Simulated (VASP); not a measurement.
Rh, 1 atom in the cell. Symmetry: Fm-3m, No. 225, cubic system. The conventional cell has a = 3.830 Å, b = 3.830 Å, c = 3.830 Å, α = 90.00°, β = 90.00°, γ = 90.00°. Within 3.6 Å of Rh (site symmetry m-3m) lie 12 Rh at 2.71 Å. 

```yaml
Program: VASP 6.6.1
Task: single point
Functional: PBE
Potentials_or_basis: VASP PAW PBE potentials, release 64 (Rh_pv)
Cutoff: 500 eV
k_mesh: 18 × 18 × 18
Occupations: gaussian, width 0.1 eV
Spin: no spin polarisation
Dipole_correction: no
Further_INCAR_settings: ALGO = Normal; EDIFF = 1e-06; NBANDS = 14
```

Potentials or basis: VASP PAW PBE potentials, release 64 (Rh_pv).

Launch:

```console
$ cat potpaw_PBE.64/Rh_pv/POTCAR > POTCAR
$ mpirun -np 1 vasp_std > vasp.out
```

Hardware: 1 thread of Intel Xeon 8481C (shared host).

Q: How long does it take, and how much memory?

A: Run time: 16 s on 1 thread of Intel Xeon 8481C (shared host), peak memory 0.15 GiB. Counts: scf iterations 11, k points 195.
